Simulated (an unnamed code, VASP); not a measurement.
# Two plane-wave programs on MgO

File INCAR:

```
SYSTEM = MgO
PREC = Accurate ; ENCUT = 520
EDIFF = 1E-7 ; ISMEAR = 0
SIGMA = 0.05 ; LREAL = .FALSE.
LASPH = .TRUE. ; NELM = 100
ALGO = Normal ; ISIF = 2
LWAVE = .FALSE. ; LCHARG = .TRUE.
GGA = CA ; LELF = .TRUE.
LVHAR = .TRUE. ; NBANDS = 36
```

Contents of KPOINTS:

```
regular mesh
0
G
  9 9 2
  0 0 0
```

File POSCAR:

```
MgO
1.0
    2.0806186598     -2.0806186598      0.0000000000
    2.0806186598      0.0000000000     -2.0806186598
    9.9687320403      9.1885000429      8.4082680455
Mg O
6 6
Direct
    1.0000000000     -0.1273709518      0.3396558715
    0.3333333333      0.2625716934      0.1886977064
    0.6666666667      0.4826864029      0.4906140366
    1.0000000000      0.7028011125      0.7925303668
    0.3333333333      0.0927437577      0.6415722017
    0.6666666667      0.6525143387      0.0377395413
    0.6666666667      0.5676003708      0.2641767889
    0.0000000000     -0.0424569839      0.1132186238
    0.3333333333      0.1776577256      0.4151349540
    0.6666666667      0.3977724351      0.7170512842
    1.0000000000      0.7877150803      0.5660931191
    0.3333333333      0.0078297898      0.8680094493
```

Input for the unnamed code:

```yaml
crystal:
  lattice:
    - [2.0806186598, -2.0806186598, 0.0]
    - [2.0806186598, 0.0, -2.0806186598]
    - [9.9687320403, 9.1885000429, 8.4082680455]
  atoms:
    - { symbol: Mg, position: [1.0, -0.1273709518, 0.3396558715] }
    - { symbol: Mg, position: [0.3333333333, 0.2625716934, 0.1886977064] }
    - { symbol: Mg, position: [0.6666666667, 0.4826864029, 0.4906140366] }
    - { symbol: Mg, position: [1.0, 0.7028011125, 0.7925303668] }
    - { symbol: Mg, position: [0.3333333333, 0.0927437577, 0.6415722017] }
    - { symbol: Mg, position: [0.6666666667, 0.6525143387, 0.0377395413] }
    - { symbol: O, position: [0.6666666667, 0.5676003708, 0.2641767889] }
    - { symbol: O, position: [0.0, -0.0424569839, 0.1132186238] }
    - { symbol: O, position: [0.3333333333, 0.1776577256, 0.415134954] }
    - { symbol: O, position: [0.6666666667, 0.3977724351, 0.7170512842] }
    - { symbol: O, position: [1.0, 0.7877150803, 0.5660931191] }
    - { symbol: O, position: [0.3333333333, 0.0078297898, 0.8680094493] }
basis:
  ecutwfc: 520.0
kpoints:
  mp_grid: { grid: [9, 9, 2] }
hamiltonian:
  xc: lda
  pseudopotentials: { kind: paw, paw: { folder: soft_1 } }
scf:
  occupations: { method: gaussian, width: 0.05 }
output:
  forces: true
  stress: true
  eigenvalues: true
```

Alike in both runs: task single point; functional LDA; k mesh 9 × 9 × 2; occupations gaussian, width 0.05 eV; no spin polarisation.

```csv
,VASP,unnamed code
version,VASP 6.6.1,unnamed code
potentials or method,"VASP PAW LDA potentials, release 64 (Mg, O)","scalar-relativistic, plane waves, PAW"
plane-wave cutoff (eV),520,520
valence electrons in the cell,48,96
```

The unnamed code gave:

| Item | Value |
| --- | --- |
| gap on the k mesh at the Fermi level (eV) | none |
| pressure (GPa) | -1.3 |
| traceless stress, the component that is largest in VASP (GPa) | -4.20 |
| rms of the force components (eV/Å) | 0.593 |

**Question.** What did VASP give for the same quantities?

**Answer.** gap on the k mesh at the Fermi level (eV): none; pressure (GPa): -2.9; traceless stress, the component that is largest in VASP (GPa): -4.16; rms of the force components (eV/Å): 0.587.

The unnamed code warns that its potentials were made for another functional, while VASP's fit it. LDA's correlation is that of Perdew and Zunger in VASP and of Perdew and Wang (1992) in the unnamed code. Atom by atom the forces differ by 0.009 eV/Å (rms over components). A gap of «none» marks a metal or a gap that the smearing closes. VASP's potentials hold 48 valence electrons a cell and the unnamed code's 96, so a difference there can come from the potentials and not from the codes.

How long it took:

- unnamed code: 92 s of wall time on 2 threads of an Arm Neoverse N1, started by `dft run input.yaml --threads 2 --pin off --max-ram 4096MiB --backend cpu --events-out ev --progress --plain --runs-dir out`.

Each run was timed once on a host shared with other jobs, which can slow it. A run may also have computed things that aren't shown. The unnamed code was a development build. These times show the scale of the cost.
